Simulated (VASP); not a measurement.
# BN (P6_3/mmc) in VASP: a series of runs

Aim: see how the results for BN move with the level of theory and the settings. Levels: PBEsol, LDA. Tasks: G0W0 quasiparticle levels.

All numbers are computed with VASP 6.6.1; they aren't measurements. Logs are shortened: lines on timing, memory, paths and dates and some standing lists are left out, and cuts for length are marked.

### 1 The cell of the first run

It takes space group P6_3/mmc (No. 194, hexagonal). The conventional cell has a = 2.501 Å, b = 2.501 Å, c = 6.893 Å, α = 90.00°, β = 90.00°, γ = 120.00°. B (site symmetry -6m2) has 3 N at 1.44 Å within 1.9 Å. N (site symmetry -6m2) has 3 B at 1.44 Å within 1.9 Å.

### 2 G0W0 quasiparticle levels, PBEsol

File POSCAR:

```
BN
1.0
    2.5008381595      0.0000000000      0.0000000000
   -1.2504190798      2.1657893769      0.0000000000
    0.0000000000      0.0000000000      6.8931474372
B N
2 2
Direct
    0.3333333333      0.6666666667      0.2500000000
    0.6666666667      0.3333333333      0.7500000000
    0.6666666667      0.3333333333      0.2500000000
    0.3333333333      0.6666666667      0.7500000000
```

File INCAR.step1:

```
SYSTEM = BN
PREC     = Accurate       ! precision mode
ENCUT    = 500            ! plane-wave cutoff, eV
EDIFF    = 1E-8           ! SCF threshold, eV
ISMEAR   = 0              ! smearing method
SIGMA    = 0.01           ! smearing width, eV
LREAL    = .FALSE.        ! projectors in reciprocal space
LASPH    = .TRUE.         ! aspherical terms in the spheres
NELM     = 80             ! most SCF steps
ALGO     = Normal         ! electronic algorithm
LWAVE    = .TRUE.         ! write WAVECAR
LCHARG   = .FALSE.        ! write CHGCAR
GGA      = PS             ! functional
```

File INCAR.step2:

```
SYSTEM = BN
PREC     = Accurate       ! precision mode
ENCUT    = 500            ! plane-wave cutoff, eV
EDIFF    = 1E-8           ! SCF threshold, eV
ISMEAR   = 0              ! smearing method
SIGMA    = 0.01           ! smearing width, eV
LREAL    = .FALSE.        ! projectors in reciprocal space
LASPH    = .TRUE.         ! aspherical terms in the spheres
NELM     = 1              ! most SCF steps
ALGO     = Exact          ! electronic algorithm
LWAVE    = .TRUE.         ! write WAVECAR
LCHARG   = .FALSE.        ! write CHGCAR
GGA      = PS             ! functional
NBANDS   = 105            ! bands
LOPTICS  = .TRUE.         ! frequency-dependent dielectric function
ISTART   = 1
```

File INCAR.step3:

```
SYSTEM = BN
PREC     = Accurate       ! precision mode
ENCUT    = 500            ! plane-wave cutoff, eV
EDIFF    = 1E-8           ! SCF threshold, eV
ISMEAR   = 0              ! smearing method
SIGMA    = 0.01           ! smearing width, eV
LREAL    = .FALSE.        ! projectors in reciprocal space
LASPH    = .TRUE.         ! aspherical terms in the spheres
ALGO     = EVGW0          ! electronic algorithm
LWAVE    = .FALSE.        ! write WAVECAR
LCHARG   = .FALSE.        ! write CHGCAR
GGA      = PS             ! functional
NELMGW   = 1            
NBANDS   = 105            ! bands
ENCUTGW  = 60.0           ! cutoff of the response function
NOMEGA   = 48             ! frequency points
PRECFOCK = Fast         
ISTART   = 1            
NBANDSGW = 16
```

File KPOINTS:

```
Automatic mesh
0
G
  6 6 2
  0 0 0
```

Potentials or basis: VASP PAW PBE potentials, release 64 (B_GW, N_GW).

The run is started by

```bash
cat potpaw_PBE.64/B_GW/POTCAR potpaw_PBE.64/N_GW/POTCAR > POTCAR
cp INCAR.step1 INCAR
mpirun -np 1 vasp_std > vasp.out
cp INCAR.step2 INCAR
mpirun -np 1 vasp_std > vasp.out
cp INCAR.step3 INCAR
mpirun -np 1 vasp_std > vasp.out
```

OUTCAR:

```text
SYSTEM = BN
   PREC = Accurate
   ENCUT = 500
   EDIFF = 1E-8
   ISMEAR = 0
   LREAL = .FALSE.
   LASPH = .TRUE.
   GGA = PS
   NELMGW = 1
   ENCUTGW = 60.0
   PRECFOCK = Fast
   ISTART = 1

 ion  position               nearest neighbor table
   1  0.333  0.667  0.250-   3 1.44   3 1.44   3 1.44
   2  0.667  0.333  0.750-   4 1.44   4 1.44   4 1.44
   3  0.667  0.333  0.250-   1 1.44   1 1.44   1 1.44
   4  0.333  0.667  0.750-   2 1.44   2 1.44   2 1.44

  LATTYP: Found a hexagonal cell.
 ALAT       =     2.5008381595
 C/A-ratio  =     2.7563348756

  Lattice vectors:

 A1 = (   2.5008381595,   0.0000000000,   0.0000000000)
 A2 = (  -1.2504190798,   2.1657893769,   0.0000000000)
 A3 = (   0.0000000000,   0.0000000000,   6.8931474372)

Analysis of symmetry for initial positions (statically):
=====================================================================
 Subroutine PRICEL returns:
 Original cell was already a primitive cell.

 Routine SETGRP: Setting up the symmetry group for a
 hexagonal supercell.

 Subroutine GETGRP returns: Found 24 space group operations
 (whereof 12 operations were pure point group operations)
 out of a pool of 24 trial point group operations.

The static configuration has the point symmetry D_3d.
 The point group associated with its full space group is D_6h.

Analysis of symmetry for dynamics (positions and initial velocities):
=====================================================================
 Subroutine PRICEL returns:
 Original cell was already a primitive cell.

 Routine SETGRP: Setting up the symmetry group for a
 hexagonal supercell.

 Subroutine GETGRP returns: Found 24 space group operations
 (whereof 12 operations were pure point group operations)
 out of a pool of 24 trial point group operations.

The dynamic configuration has the point symmetry D_3d.
 The point group associated with its full space group is D_6h.

 Subroutine INISYM returns: Found 24 space group operations
 (whereof 12 operations are pure point group operations),
 and found     1 'primitive' translations

----------------------------------------------------------------------------------------

                                     Primitive cell

  volume of cell :      37.3353

  direct lattice vectors                    reciprocal lattice vectors
     2.500838160  0.000000000  0.000000000     0.399865939  0.230862708  0.000000000
    -1.250419080  2.165789377  0.000000000     0.000000000  0.461725416  0.000000000
     0.000000000  0.000000000  6.893147437     0.000000000  0.000000000  0.145071610

  length of vectors
     2.500838160  2.500838160  6.893147437     0.461725416  0.461725416  0.145071610

  position of ions in fractional coordinates (direct lattice)
     0.333333333  0.666666667  0.250000000
     0.666666667  0.333333333  0.750000000
     0.666666667  0.333333333  0.250000000
     0.333333333  0.666666667  0.750000000

  ion indices of the primitive-cell ions
   primitive index   ion index
                 1           1
                 2           2
                 3           3
                 4           4

----------------------------------------------------------------------------------------

 KPOINTS: Automatic mesh

Automatic generation of k-mesh.
 Grid dimensions read from file:
 generate k-points for:    6    6    2

 Generating k-lattice:

  Cartesian coordinates                     Fractional coordinates (reciprocal lattice)
     0.066644323  0.038477118  0.000000000     0.166666667  0.000000000  0.000000000
     0.000000000  0.076954236  0.000000000     0.000000000  0.166666667  0.000000000
     0.000000000  0.000000000  0.072535805     0.000000000  0.000000000  0.500000000

  Length of vectors
     0.076954236  0.076954236  0.072535805

  Shift w.r.t. Gamma in fractional coordinates (k-lattice)
     0.000000000  0.000000000  0.000000000

 Subroutine IBZKPT returns following result:
 ===========================================

 Found     14 irreducible k-points:

 Following reciprocal coordinates:
            Coordinates               Weight
  0.000000  0.000000  0.000000      1.000000
  0.166667 -0.000000  0.000000      6.000000
  0.333333  0.000000  0.000000      6.000000
  0.500000  0.000000  0.000000      3.000000
  0.166667  0.166667  0.000000      6.000000
  0.333333  0.166667  0.000000     12.000000
  0.333333  0.333333  0.000000      2.000000
  0.000000  0.000000  0.500000      1.000000
  0.166667 -0.000000  0.500000      6.000000
  0.333333  0.000000  0.500000      6.000000
  0.500000  0.000000  0.500000      3.000000
  0.166667  0.166667  0.500000      6.000000
  0.333333  0.166667  0.500000     12.000000
  0.333333  0.333333  0.500000      2.000000
   k-points           NKPTS =     14   k-points in BZ     NKDIM =     72   number of bands    NBANDS=    105
   number of dos      NEDOS =    301   number of ions     NIONS =      4
   total plane-waves  NPLWV =  16200
   dimension x,y,z NGX =    18 NGY =   18 NGZ =   50
   dimension x,y,z NGXF=    36 NGYF=   36 NGZF=  100
   ions per type =               2   2
   NGX,Y,Z   is equivalent  to a cutoff of  11.97, 11.97, 12.06 a.u.
   NGXF,Y,Z  is equivalent  to a cutoff of  23.93, 23.93, 24.12 a.u.
 SYSTEM =  BN
   PREC   = accura    normal or accurate (medium, high low for compatibility)
   ISTART =      1    job   : 0-new  1-cont  2-samecut
   ICHARG =      0    charge: 1-file 2-atom 10-const
   ISPIN  =      1    spin polarized calculation?
   LNONCOLLINEAR =      F non collinear calculations
   LSORBIT =      F    spin-orbit coupling
   LASPH  =      T    aspherical Exc in radial PAW
   ENCUT  =  500.0 eV  36.75 Ry    6.06 a.u.   4.56  4.56 12.57*2*pi/ulx,y,z
   NELM   =     60;   NELMIN=  2; NELMDL=  0     # of ELM steps
   EDIFF  = 0.1E-07   stopping-criterion for ELM
   LREAL  =      F    real-space projection
   EDIFFG = 0.1E-06   stopping-criterion for IOM
   NSW    =      0    number of steps for IOM
   IBRION =     -1    ionic relax: 0-MD 1-quasi-New 2-CG
   NFREE  =      0    steps in history (QN), initial steepest desc. (CG)
   ISIF   =      0    stress and relaxation
   ISYM   =      3    0-nonsym 1-usesym 2-fastsym
   POTIM  = 0.5000    time-step for ionic-motion
   TEBEG  =    0.0;   TEEND  =   0.0 temperature during run
   PSTRESS=    0.0 pullay stress
   NELECT =      16.0000    total number of electrons
   NUPDOWN=      -1.0000    fix difference up-down
   EMIN   =  10.00;   EMAX   =-10.00  energy-range for DOS
   EFERMI =   0.00;   METHOD = LEGACY
   ISMEAR =     0;   SIGMA  =   0.01  broadening in eV -4-tet -1-fermi 0-gaus
   EFERMI_NEDOS =   21; number of points for ismear=-14 and -15
   IALGO  =     38    algorithm
   IMIX   =      4    mixing-type and parameters
     AMIX     =   0.40;   BMIX     =  1.00
     AMIX_MAG =   1.60;   BMIX_MAG =  1.00
  volume/ion in A,a.u.               =       9.33        62.99
  Fermi-wavevector in a.u.,A,eV,Ry     =   1.234265  2.332422 20.727248  1.523410
  Thomas-Fermi vector in A             =   2.368962
   LORBIT       =      0    0 simple, 1 ext, 2 COOP (PROOUT), +10 PAW based schemes
   GGA     = PS    functional components
   LHFCALC =     T    Hartree Fock is set to
   PRECFOCK=fast      Normal, Fast or Accurate (Low or Medium for compatibility)
   ENCUT4O =  -1.0   cutoff for four orbital integrals eV
   NKREDX  =     1    reduce k-point grid by
   NKREDY  =     1    reduce k-point grid by
   NKREDZ  =     1    reduce k-point grid by
   AEXX    =    1.0000 exact exchange contribution
   HFSCREEN=    0.0000 screening length (either q_TF or 0.3 A-1)
   HFSCREENC=   0.0000 screening length for correlation (either q_TF or 0.3 A-1)
   ENCUTFOCK=  -1.0 apply spherical cutoff to Coloumb kernel
   IVDW    =     0    specifies the selected vdW correction
   LEPSILON=     F    determine dielectric tensor
   LRPA    =     F    only Hartree local field effects (RPA)
   LRPAFORCE           =     F    calculate RPA forces
   ENCUTGW             =  60.0    cutoff for response function in eV
   ENCUTGWSOFT         =  48.0    soft cutoff for Coulomb kernel in GW response function in eV
   ENCUTLF             =  -1.0    cutoff for local field effects
   NELMGW              =     1    number of iterations in solving QP/BSE equation
   NELMHF              =     1    number of iterations in the inner HF iteration
   NKREDLFX            =     1    NKREDLFY  =   1   NKREDLFZ  =   1
 non-spin polarized calculation
 Gauss-broadening in eV      SIGMA  =   0.01
  energy-cutoff  :      500.00
  volume of cell :       37.34
 maximum number of plane-waves:       979
  NGX = 12; NGY = 12; NGZ = 36
   NGX =  9   NGY =  9   NGZ = 25
 maximum number of plane-waves:        45
 NGX is ok and might be reduce to    10

 QP shifts <psi_nk| G(iteration)W_0 |psi_nk>: iteration 1
 for sc-GW calculations column KS-energies equals QP-energies in previous step
 and V_xc(KS)=  KS-energies - (<T + V_ion + V_H > + <T+V_H+V_ion>^1  + <V_x>^1)

 k-point   1 :       0.0000    0.0000    0.0000
  band No.  KS-energies  QP-energies   sigma(KS)   V_xc(KS)     V^pw_x(r,r')   Z            occupation Imag(sigma)

      1     -15.8056     -17.5139     -18.2147     -15.8705     -26.5763       0.7287       2.0000       1.3049
      2     -15.5790     -17.2680     -18.4655     -16.1364     -26.7943       0.7251       2.0000       1.2448
      3      -4.2070      -5.3891     -13.9936     -12.3995     -18.1286       0.7415       2.0000       0.4268
      4      -2.3976      -3.3870     -15.5570     -14.2435     -19.3751       0.7532       2.0000       0.2730
      5       0.6427      -0.0302     -18.9198     -18.0752     -22.5969       0.7967       2.0000       0.1437
      6       0.6427      -0.0302     -18.9198     -18.0752     -22.5969       0.7967       2.0000       0.1437
[... 8 lines left out ...]
     15      14.0047      15.3600     -12.3621     -14.0864      -6.9742       0.7860       0.0000      -0.2835
     16      14.9562      16.9215     -12.4219     -14.9908      -6.1811       0.7650       0.0000      -0.6983

 k-point   2 :       0.1667   -0.0000    0.0000
  band No.  KS-energies  QP-energies   sigma(KS)   V_xc(KS)     V^pw_x(r,r')   Z            occupation Imag(sigma)

      1     -15.2674     -16.9800     -18.3415     -16.0027     -26.5354       0.7323       2.0000       1.2510
      2     -15.0557     -16.7528     -18.5786     -16.2552     -26.7435       0.7305       2.0000       1.1985
      3      -3.4630      -4.6113     -14.1117     -12.5778     -17.9951       0.7486       2.0000       0.3613
      4      -1.7236      -2.6657     -15.6655     -14.4234     -19.2683       0.7585       2.0000       0.2404
      5      -1.3392      -2.2241     -18.4236     -17.2942     -22.4526       0.7836       2.0000       0.1807
      6      -1.3158      -2.1957     -18.4325     -17.3104     -22.4472       0.7841       2.0000       0.1798
[... 8 lines left out ...]
     15      15.7336      17.8216     -12.1428     -14.7759      -7.1449       0.7930       0.0000      -0.2102
     16      15.8212      17.9273     -12.2122     -14.8768      -7.1904       0.7904       0.0000      -0.2132

 k-point   3 :       0.3333    0.0000    0.0000
  band No.  KS-energies  QP-energies   sigma(KS)   V_xc(KS)     V^pw_x(r,r')   Z            occupation Imag(sigma)

      1     -13.8114     -15.5355     -18.7603     -16.4646     -26.5478       0.7510       2.0000       1.1203
      2     -13.6504     -15.3716     -18.9509     -16.6698     -26.7206       0.7545       2.0000       1.0869
      3      -4.9502      -6.0660     -17.6202     -16.1326     -22.5478       0.7501       2.0000       0.3228
      4      -4.8929      -6.0033     -17.6887     -16.2119     -22.6066       0.7519       2.0000       0.3183
      5      -1.6362      -2.4689     -18.3341     -17.2656     -22.4730       0.7794       2.0000       0.1827
      6      -1.5925      -2.4178     -18.3740     -17.3170     -22.5084       0.7808       2.0000       0.1817
[... 194 lines left out ...]
      1     -12.6623     -14.4115     -19.3243     -17.0525     -26.8306       0.7700       2.0000       1.0178
      2     -12.6623     -14.4115     -19.3243     -17.0525     -26.8306       0.7700       2.0000       1.0178
      3      -6.1342      -7.2647     -17.2425     -15.7151     -22.4649       0.7402       2.0000       0.3913
      4      -6.1342      -7.2647     -17.2425     -15.7151     -22.4649       0.7402       2.0000       0.3913
      5      -3.3565      -4.3393     -17.8190     -16.5364     -22.3099       0.7662       2.0000       0.2320
      6      -3.3565      -4.3393     -17.8190     -16.5364     -22.3099       0.7662       2.0000       0.2320
[... 8 lines left out ...]
     15      17.7994      19.0456      -9.3009     -10.8348      -4.1829       0.8124       0.0000      -0.3931
     16      17.7994      19.0456      -9.3009     -10.8348      -4.1829       0.8124       0.0000      -0.3931

 k-point  14 :       0.3333    0.3333    0.5000
  band No.  KS-energies  QP-energies   sigma(KS)   V_xc(KS)     V^pw_x(r,r')   Z            occupation Imag(sigma)

      1     -11.9700     -13.7636     -19.7475     -17.4811     -27.1128       0.7914       2.0000       0.9729
      2     -11.9700     -13.7636     -19.7475     -17.4811     -27.1128       0.7914       2.0000       0.9729
      3      -6.0263      -7.0218     -16.9433     -15.6003     -21.9787       0.7413       2.0000       0.3877
      4      -6.0263      -7.0218     -16.9433     -15.6003     -21.9787       0.7413       2.0000       0.3877
      5      -5.1920      -6.3840     -17.4387     -15.8386     -22.4981       0.7450       2.0000       0.3106
      6      -5.1920      -6.3840     -17.4387     -15.8386     -22.4981       0.7450       2.0000       0.3106
[... 8 lines left out ...]
     15      19.1576      20.6758     -10.9188     -12.8047      -5.7443       0.8050       0.0000      -0.3768
     16      19.1576      20.6758     -10.9188     -12.8047      -5.7443       0.8050       0.0000      -0.3768
```

Run time: 3 min. Hardware: 1 thread of Intel Xeon 8259CL, shared host; peak memory 0.45 GiB.

Results:

* Band gap on the k mesh, mean-field level: 4.24 eV, indirect (least direct gap 4.61 eV)
* Quasiparticle gap: 5.78 eV
* Least direct quasiparticle gap: 6.30 eV

Caveat: the k points lie up to 0.48 Å⁻¹ apart; bands, screening cutoff and mesh are small and nothing is extrapolated, so the quasiparticle values aren't converged.

(Continued in part 2 of 2.)
